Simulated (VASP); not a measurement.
# SbC30 (a cell with a defect) in VASP: further runs

The runs below take SbC30 (a cell with a defect) through single point, with PBE.

All numbers are computed with VASP 6.6.1; they aren't measurements. Logs are shortened: lines on timing, memory, paths and dates and some standing lists are left out, and cuts for length are marked.

### Step 1. The cell of the first run

The cell holds a defect, 31 atoms: a = 6.186 Å, b = 6.186 Å, c = 6.186 Å, α = 109.47°, β = 109.47°, γ = 109.47°.

### Step 2. Single point, PBE, collinear spin

INCAR reads:

```
SYSTEM = SbC30
PREC = Accurate
ENCUT = 520
EDIFF = 1E-6
ISMEAR = 0
SIGMA = 0.01
LREAL = Auto
LASPH = .True.
NELM = 200
ALGO = Normal
ISIF = 2
LWAVE = .False.
LCHARG = .False.
ISPIN = 2
MAGMOM = 0.01 0.01 0.02 0.02 0.03 0.02 0.02 0.15 0.02 0.02 0.15 0.03 0.01 0.03 0.15 0.01 0.04 0.19 0.04 0.02 0.19 0.19 0.02 0.02 0.04 0.02 0.01 0.01 0.02 0.02 0.17
LORBIT = 11
NUPDOWN = 3.0
GGA = PE
NBANDS = 88
GGA_COMPAT = .False.
```

KPOINTS reads:

```
Automatic mesh
0
Gamma
  1 1 1
  0.25 0.25 0.25
```

POSCAR reads:

```
SbC30
1.0
   -3.5716218700      3.5716218700      3.5716218700
    3.5716218700     -3.5716218700      3.5716218700
    3.5716218700      3.5716218700     -3.5716218700
C Sb
30 1
Direct
    0.0032513616      0.0013715200      0.0032513616
    0.0032513616      0.2532513616      0.7513715200
    0.0003785332      0.5005258909      0.5045796422
    0.0003785332      0.7545796422      0.2505258909
    0.2569073302      0.0058931985      0.7558931985
    0.2505258909      0.2503785332      0.5045796422
    0.2505258909      0.7545796422      0.0003785332
    0.5050717511      0.0357086232      0.5050717511
    0.5045796422      0.2503785332      0.2505258909
    0.5045796422      0.5005258909      0.0003785332
    0.5050717511      0.7550717511      0.7857086232
    0.7558931985      0.0058931985      0.2569073302
    0.7513715200      0.2532513616      0.0032513616
    0.7558931985      0.5069073302      0.7558931985
    0.7857086232      0.7550717511      0.5050717511
    0.0067255610      0.0045003789      0.7545003789
    0.0018501127      0.2518501127      0.5005228573
   -0.0280857302      0.5019502054      0.2519502054
    0.0018501127      0.7505228573      0.0018501127
    0.2526150375      0.0080129058      0.5064906042
    0.2519502054      0.2219142698      0.2519502054
    0.2519502054      0.5019502054     -0.0280857302
    0.2526150375      0.7564906042      0.7580129058
    0.5064906042      0.0080129058      0.2526150375
    0.5005228573      0.2518501127      0.0018501127
    0.5064906042      0.5026150375      0.7580129058
    0.7545003789      0.0045003789      0.0067255610
    0.7545003789      0.2567255610      0.7545003789
    0.7580129058      0.5026150375      0.5064906042
    0.7580129058      0.7564906042      0.2526150375
    0.3866105944      0.6366105944      0.3866105944
```

Potentials or basis: VASP PAW PBE potentials, release 64 (C, Sb).

Run with:

```
$ cat potpaw_PBE.64/C/POTCAR potpaw_PBE.64/Sb/POTCAR > POTCAR
$ mpirun -np 1 vasp_std > vasp.out
```

OUTCAR:

```text
SYSTEM = SbC30
   PREC = Accurate
   ENCUT = 520
   EDIFF = 1E-6
   ISMEAR = 0
   LREAL = Auto
   LASPH = .True.
   NELM = 200
   ISIF = 2
   ISPIN = 2
   LORBIT = 11
   NUPDOWN = 3.0
   GGA = PE

 ion  position               nearest neighbor table
   1  0.003  0.001  0.003-  21 1.49  19 1.55  16 1.55  27 1.55
   2  0.003  0.253  0.751-  22 1.49  17 1.55  16 1.55  28 1.55
   3  0.000  0.501  0.505-  29 1.51  18 1.52  17 1.53  23 1.57  31 2.68
   4  0.000  0.755  0.251-  30 1.51  18 1.52  19 1.53  20 1.57  31 2.68
   5  0.257  0.006  0.756-  25 1.52  23 1.54  20 1.54  16 1.54
   6  0.251  0.250  0.505-  20 1.51  21 1.52  17 1.53  26 1.57  31 2.68
   7  0.251  0.755  0.000-  23 1.51  22 1.52  19 1.53  24 1.57  31 2.68
   8  0.505  0.036  0.505-  28 1.49  24 1.52  20 1.52  31 2.10
   9  0.505  0.250  0.251-  24 1.51  21 1.52  25 1.53  29 1.57  31 2.68
  10  0.505  0.501  0.000-  26 1.51  22 1.52  25 1.53  30 1.57  31 2.68
  11  0.505  0.755  0.786-  27 1.49  26 1.52  23 1.52  31 2.10
  12  0.756  0.006  0.257-  17 1.52  24 1.54  30 1.54  27 1.54
  13  0.751  0.253  0.003-  18 1.49  25 1.55  27 1.55  28 1.55
  14  0.756  0.507  0.756-  19 1.52  26 1.54  29 1.54  28 1.54
  15  0.786  0.755  0.505-  16 1.49  29 1.52  30 1.52  31 2.10
  16  0.007  0.005  0.755-  15 1.49   5 1.54   1 1.55   2 1.55
  17  0.002  0.252  0.501-  12 1.52   6 1.53   3 1.53   2 1.55
  18  0.972  0.502  0.252-  13 1.49   4 1.52   3 1.52  31 2.16
  19  0.002  0.751  0.002-  14 1.52   7 1.53   4 1.53   1 1.55
  20  0.253  0.008  0.506-   6 1.51   8 1.52   5 1.54   4 1.57  31 2.66
  21  0.252  0.222  0.252-   1 1.49   6 1.52   9 1.52  31 2.16
  22  0.252  0.502  0.972-   2 1.49   7 1.52  10 1.52  31 2.16
  23  0.253  0.756  0.758-   7 1.51  11 1.52   5 1.54   3 1.57  31 2.66
  24  0.506  0.008  0.253-   9 1.51   8 1.52  12 1.54   7 1.57  31 2.66
  25  0.501  0.252  0.002-   5 1.52   9 1.53  10 1.53  13 1.55
  26  0.506  0.503  0.758-  10 1.51  11 1.52  14 1.54   6 1.57  31 2.66
  27  0.755  0.005  0.007-  11 1.49  12 1.54   1 1.55  13 1.55
  28  0.755  0.257  0.755-   8 1.49  14 1.54  13 1.55   2 1.55
  29  0.758  0.503  0.506-   3 1.51  15 1.52  14 1.54   9 1.57  31 2.66
  30  0.758  0.756  0.253-   4 1.51  15 1.52  12 1.54  10 1.57  31 2.66
  31  0.387  0.637  0.387-  11 2.10   8 2.10  15 2.10  18 2.16  21 2.16  22 2.16  20 2.66  23 2.66
                            24 2.66  26 2.66  29 2.66  30 2.66   9 2.68   4 2.68  10 2.68   7 2.68

  LATTYP: Found a body centered cubic cell.
 ALAT       =     7.1432437400

  Lattice vectors:

 A1 = (  -3.5716218700,   3.5716218700,   3.5716218700)
 A2 = (   3.5716218700,  -3.5716218700,   3.5716218700)
 A3 = (   3.5716218700,   3.5716218700,  -3.5716218700)

Analysis of symmetry for initial positions (statically):
=====================================================================
 Subroutine PRICEL returns:
 Original cell was already a primitive cell.

 Routine SETGRP: Setting up the symmetry group for a
 body centered cubic supercell.

 Subroutine GETGRP returns: Found  6 space group operations
 (whereof  2 operations were pure point group operations)
 out of a pool of 48 trial point group operations.

The static configuration has the point symmetry C_1h.
 The point group associated with its full space group is C_3v.

Analysis of symmetry for dynamics (positions and initial velocities):
=====================================================================
 Subroutine PRICEL returns:
 Original cell was already a primitive cell.

 Routine SETGRP: Setting up the symmetry group for a
 body centered cubic supercell.

 Subroutine GETGRP returns: Found  6 space group operations
 (whereof  2 operations were pure point group operations)
 out of a pool of 48 trial point group operations.

The dynamic configuration has the point symmetry C_1h.
 The point group associated with its full space group is C_3v.

Analysis of structural, dynamic, and magnetic symmetry:
=====================================================================
 Subroutine PRICEL returns:
 Original cell was already a primitive cell.

 Routine SETGRP: Setting up the symmetry group for a
 body centered cubic supercell.

 Subroutine GETGRP returns: Found  6 space group operations
 (whereof  2 operations were pure point group operations)
 out of a pool of 48 trial point group operations.

The overall configuration has the point symmetry C_1h.
 The point group associated with its full space group is C_3v.

 Subroutine INISYM returns: Found  6 space group operations
[... 120 lines left out ...]
   NGXF,Y,Z  is equivalent  to a cutoff of  25.80, 25.80, 25.80 a.u.
 SYSTEM =  SbC30
   PREC   = accura    normal or accurate (medium, high low for compatibility)
   ISTART =      0    job   : 0-new  1-cont  2-samecut
   ICHARG =      2    charge: 1-file 2-atom 10-const
   ISPIN  =      2    spin polarized calculation?
   LNONCOLLINEAR =      F non collinear calculations
   LSORBIT =      F    spin-orbit coupling
   LASPH  =      T    aspherical Exc in radial PAW
   ENCUT  =  520.0 eV  38.22 Ry    6.18 a.u.  11.50 11.50 11.50*2*pi/ulx,y,z
   NELM   =    200;   NELMIN=  2; NELMDL= -5     # of ELM steps
   EDIFF  = 0.1E-05   stopping-criterion for ELM
   LREAL  =      T    real-space projection
   EDIFFG = 0.1E-04   stopping-criterion for IOM
   NSW    =      0    number of steps for IOM
   IBRION =     -1    ionic relax: 0-MD 1-quasi-New 2-CG
   NFREE  =      0    steps in history (QN), initial steepest desc. (CG)
   ISIF   =      2    stress and relaxation
   ISYM   =      2    0-nonsym 1-usesym 2-fastsym
   POTIM  = 0.5000    time-step for ionic-motion
   TEBEG  =    0.0;   TEEND  =   0.0 temperature during run
   PSTRESS=    0.0 pullay stress
   NELECT =     125.0000    total number of electrons
   NUPDOWN=       3.0000    fix difference up-down
   EMIN   =  10.00;   EMAX   =-10.00  energy-range for DOS
   EFERMI =   0.00;   METHOD = LEGACY
   ISMEAR =     0;   SIGMA  =   0.01  broadening in eV -4-tet -1-fermi 0-gaus
   EFERMI_NEDOS =   21; number of points for ismear=-14 and -15
   IALGO  =     38    algorithm
   IMIX   =      4    mixing-type and parameters
     AMIX     =   0.40;   BMIX     =  1.00
     AMIX_MAG =   1.60;   BMIX_MAG =  1.00
  volume/ion in A,a.u.               =       5.88        39.67
  Fermi-wavevector in a.u.,A,eV,Ry     =   1.443752  2.728296 28.360267  2.084421
  Thomas-Fermi vector in A             =   2.562125
   LORBIT       =     11    0 simple, 1 ext, 2 COOP (PROOUT), +10 PAW based schemes
   GGA     = PE    functional components
   LHFCALC =     F    Hartree Fock is set to
   AEXX    =    0.0000 exact exchange contribution
   IVDW    =     0    specifies the selected vdW correction
   LEPSILON=     F    determine dielectric tensor
   LRPA    =     F    only Hartree local field effects (RPA)
 spin polarized calculation
 Gauss-broadening in eV      SIGMA  =   0.01
  energy-cutoff  :      520.00
  volume of cell :      182.25
 maximum number of plane-waves:      4904
 NGX is ok and might be reduce to    48

 number of electron     125.0000003 magnetization       3.0000040

 Free energy of the ion-electron system (eV)
  ---------------------------------------------------
  ext. energy  EPLUGINS =         0.00000000
  ---------------------------------------------------
  free energy    TOTEN  =      -261.46544068 eV

  energy without entropy =     -261.46544068  energy(sigma->0) =     -261.46544068

 E-fermi :   9.8863     XC(G=0): -13.2961

 val. band max:       14.7033875158   @ k =   0.2500   0.2500   0.2500
 cond. band min:      11.8389436650   @ k =   0.2500   0.2500   0.2500
 fundamental gap:     -2.8644438508
 Fermi energy:        14.8187890788

 spin component 1

 k-point     1 :       0.2500    0.2500    0.2500
  band No.  band energies     occupation
      1      -9.6915      1.00000
      2      -9.6915      1.00000
      3      -9.4492      1.00000
      4      -8.7824      1.00000
      5      -5.5064      1.00000
      6      -5.4857      1.00000
[... 66 lines left out ...]
     73      16.9918      0.00000
     74      17.2494      0.00000
 Fermi energy:         9.8863316905

 spin component 2

 k-point     1 :       0.2500    0.2500    0.2500
  band No.  band energies     occupation
      1      -9.5808      1.00000
      2      -9.5808      1.00000
      3      -9.3340      1.00000
      4      -8.6171      1.00000
      5      -5.4324      1.00000
      6      -5.3565      1.00000
[... 66 lines left out ...]
     73      17.1383      0.00000
     74      17.3734      0.00000
 [bands above 74 left out]

------------------------ aborting loop because EDIFF is reached ----------------------------------------

  FORCE on cell =-STRESS in cart. coord.  units (eV):
  Direction    XX          YY          ZZ          XY          YZ          ZX
  --------------------------------------------------------------------------------------
  -------------------------------------------------------------------------------------
  Total       35.6509726     35.6509726     35.6509726     -7.3035870     -7.3035870     -7.3035870
  in kB      313.4191671    313.4191671    313.4191671    -64.2081830    -64.2081830    -64.2081830
  external PRESSURE =     313.4191671 kB  Pullay stress =       0.0000000 kB

 VOLUME and BASIS-vectors are now :
 -----------------------------------------------------------------------------
  energy-cutoff  :      520.00
  volume of cell :      182.25
      direct lattice vectors                 reciprocal lattice vectors
    -3.571621870  3.571621870  3.571621870     0.000000000  0.139992423  0.139992423
     3.571621870 -3.571621870  3.571621870     0.139992423  0.000000000  0.139992423
     3.571621870  3.571621870 -3.571621870     0.139992423  0.139992423  0.000000000

 POSITION                                       TOTAL-FORCE (eV/Angst)
 -----------------------------------------------------------------------------------
      0.00490      0.01833      0.00490         0.007987     -0.027682      0.007987
      3.57652      1.79071     -1.76748         0.007987      0.007987     -0.027682
      3.58850      0.01583     -0.01313         0.012311      0.019164      0.010653
      3.58850     -1.79894      1.80164         0.012311      0.010653      0.019164
      1.80324      3.59629     -1.76114        -0.010588     -0.000543     -0.000543
      1.80164      1.80269     -0.01313         0.019164      0.012311      0.010653
[... 23 lines left out ...]
      0.89681      0.90768      4.50699        -0.010464      0.004460     -0.016271
      2.27373      0.48792      2.27373        -0.036285     -0.036285     -0.036285
 -----------------------------------------------------------------------------------
    total drift:                                0.089952      0.089952      0.089952

  FREE ENERGIE OF THE ION-ELECTRON SYSTEM (eV)
  ---------------------------------------------------
  free  energy   TOTEN  =      -261.4654406818 eV

  energy  without entropy=     -261.4654406818  energy(sigma->0) =     -261.46544068

 total charge

# of ion       s       p       d       tot
------------------------------------------
    1        0.825   1.758   0.000   2.584
    2        0.825   1.758   0.000   2.584
    3        0.833   1.770   0.000   2.603
    4        0.833   1.770   0.000   2.603
    5        0.830   1.773   0.000   2.603
    6        0.833   1.770   0.000   2.603
[... 23 lines left out ...]
   30        0.832   1.768   0.000   2.600
   31        1.253   1.353   0.215   2.821
--------------------------------------------------
tot         26.201  54.509   0.215  80.924

 magnetization (x)

# of ion       s       p       d       tot
------------------------------------------
    1        0.001   0.010   0.000   0.011
    2        0.001   0.010   0.000   0.011
    3        0.000   0.017   0.000   0.017
    4        0.000   0.017   0.000   0.017
    5        0.004   0.036   0.000   0.040
    6        0.000   0.017   0.000   0.017
[... 23 lines left out ...]
   30        0.001   0.020   0.000   0.021
   31        0.196  -0.015   0.101   0.281
--------------------------------------------------
tot          0.347   1.616   0.101   2.064
```

It took 3.5 min on 1 thread of Intel Xeon 8259CL, shared host; peak memory 0.4 GiB.

What came out:

- Free energy: -261.4654 eV
- Pressure: 31.3 GPa
- Largest force: 0.088 eV/Å
- Net moment: 3.00 μB per cell
- Site moments: C +0.01, +0.02, +0.04, +0.18, +0.23 (each value once); Sb +0.28 μB
- Valence electrons inside the program's atomic spheres: C 2.58, 2.60, 2.63, 2.61, 2.62 (each value once); Sb 2.82

Forces in eV/Å, atoms in the order of the input:
```
C    0.008 -0.028  0.008
C    0.008  0.008 -0.028
C    0.012  0.019  0.011
C    0.012  0.011  0.019
C   -0.011 -0.001 -0.001
C    0.019  0.012  0.011
C    0.019  0.011  0.012
C    0.060 -0.025  0.060
C    0.011  0.012  0.019
C    0.011  0.019  0.012
C    0.060  0.060 -0.025
C   -0.001 -0.001 -0.011
C   -0.028  0.008  0.008
C   -0.001 -0.011 -0.001
C   -0.025  0.060  0.060
C    0.035 -0.006 -0.006
C   -0.007 -0.007 -0.004
C    0.016 -0.047 -0.047
C   -0.007 -0.004 -0.007
C   -0.016 -0.010  0.004
C   -0.047  0.016 -0.047
C   -0.047 -0.047  0.016
C   -0.016  0.004 -0.010
C    0.004 -0.010 -0.016
C   -0.004 -0.007 -0.007
C    0.004 -0.016 -0.010
C   -0.006 -0.006  0.035
C   -0.006  0.035 -0.006
C   -0.010 -0.016  0.004
C   -0.010  0.004 -0.016
Sb  -0.036 -0.036 -0.036
```

Caveat: the k points lie up to 1.24 Å⁻¹ apart, too coarse for converged energies, forces and pressures; the moment is held away from its start; spin-orbit coupling is left out, which moves the levels of the heavy elements; the total moment is fixed, so each spin has its own Fermi level and the state may be an excited one.

### Step 3. Single point, PBE, collinear spin

INCAR reads:

```
SYSTEM = SbC30
  PREC = Accurate
  ENCUT = 520
  EDIFF = 1E-6
  ISMEAR = 0
  SIGMA = 0.01
  LREAL = Auto
  LASPH = .True.
  NELM = 200
  ALGO = Normal
  ISIF = 2
  LWAVE = .False.
  LCHARG = .False.
  ISPIN = 2
  MAGMOM = 0 0 0.02 0.02 0.02 0.02 0.02 0.13 0.02 0.02 0.13 0.02 0 0.02 0.13 0 0.02 0.13 0.02 0.02 0.13 0.13 0.02 0.02 0.02 0.02 0 0 0.02 0.02 0.02
  LORBIT = 11
  NUPDOWN = 2.0
  GGA = PE
  NBANDS = 88
  NELECT = 124.0
  GGA_COMPAT = .False.
```

KPOINTS is that of step 2.

POSCAR reads:

```
SbC30
1.0
   -3.5716218700      3.5716218700      3.5716218700
    3.5716218700     -3.5716218700      3.5716218700
    3.5716218700      3.5716218700     -3.5716218700
C Sb
30 1
Direct
    0.0039582531      0.0043281496      0.0039582531
    0.0039582531      0.2539582531      0.7543281496
    0.0008662061      0.5022662826      0.5072208554
    0.0008662061      0.7572208554      0.2522662826
    0.2557098738      0.0055103756      0.7555103756
    0.2522662826      0.2508662061      0.5072208554
    0.2522662826      0.7572208554      0.0008662061
    0.5002892189      0.0283117115      0.5002892189
    0.5072208554      0.2508662061      0.2522662826
    0.5072208554      0.5022662826      0.0008662061
    0.5002892189      0.7502892189      0.7783117115
    0.7555103756      0.0055103756      0.2557098738
    0.7543281496      0.2539582531      0.0039582531
    0.7555103756      0.5057098738      0.7555103756
    0.7783117115      0.7502892189      0.5002892189
    0.0037293426      0.0041059596      0.7541059596
    0.0025564241      0.2525564241      0.5023573988
   -0.0202521024      0.5077749265      0.2577749265
    0.0025564241      0.7523573988      0.0025564241
    0.2508437926      0.0072015199      0.5057998479
    0.2577749265      0.2297478976      0.2577749265
    0.2577749265      0.5077749265     -0.0202521024
    0.2508437926      0.7557998479      0.7572015199
    0.5057998479      0.0072015199      0.2508437926
    0.5023573988      0.2525564241      0.0025564241
    0.5057998479      0.5008437926      0.7572015199
    0.7541059596      0.0041059596      0.0037293426
    0.7541059596      0.2537293426      0.7541059596
    0.7572015199      0.5008437926      0.5057998479
    0.7572015199      0.7557998479      0.2508437926
    0.3790283017      0.6290283017      0.3790283017
```

Potentials or basis: VASP PAW PBE potentials, release 64 (C, Sb).

Run with:

```
$ cat potpaw_PBE.64/C/POTCAR potpaw_PBE.64/Sb/POTCAR > POTCAR
$ mpirun -np 1 vasp_std > vasp.out
```

It took 3.2 min on 1 thread of Intel Xeon 8259CL, shared host; peak memory 0.39 GiB.

It converged, with:

```yaml
Free_energy: -276.3347 eV
Largest_force: 0.101 eV/Å
Net_moment: 2.00 μB per cell
Site_moments: C +0.00, +0.02, +0.03, +0.15 (each value once); Sb +0.06 μB
Valence_electrons_inside_the_program's_atomic_spheres: C 2.56, 2.60, 2.58 (each value once); Sb 2.74
```

Forces in eV/Å, atoms in the order of the input:
```
C    0.009 -0.005  0.009
C    0.009  0.009 -0.005
C   -0.008  0.014  0.014
C   -0.008  0.014  0.014
C   -0.002  0.001  0.001
C    0.014 -0.008  0.014
C    0.014  0.014 -0.008
C    0.069 -0.021  0.069
C    0.014 -0.008  0.014
C    0.014  0.014 -0.008
C    0.069  0.069 -0.021
C    0.001  0.001 -0.002
C   -0.005  0.009  0.009
C    0.001 -0.002  0.001
C   -0.021  0.069  0.069
C    0.012 -0.002 -0.002
C    0.002  0.002  0.002
C    0.017 -0.070 -0.070
C    0.002  0.002  0.002
C   -0.022  0.009 -0.016
C   -0.070  0.017 -0.070
C   -0.070 -0.070  0.017
C   -0.022 -0.016  0.009
C   -0.016  0.009 -0.022
C    0.002  0.002  0.002
C   -0.016 -0.022  0.009
C   -0.002 -0.002  0.012
C   -0.002  0.012 -0.002
C    0.009 -0.022 -0.016
C    0.009 -0.016 -0.022
Sb  -0.005 -0.005 -0.005
```

Caveat: the k points lie up to 1.24 Å⁻¹ apart, too coarse for converged energies, forces and pressures; the cell carries a net charge on a neutralising background, which shifts energy and pressure; the cell is charged against a uniform background, so pressure and absolute levels hang on convention; spin-orbit coupling is left out, which moves the levels of the heavy elements; the total moment is fixed, so each spin has its own Fermi level and the state may be an excited one.
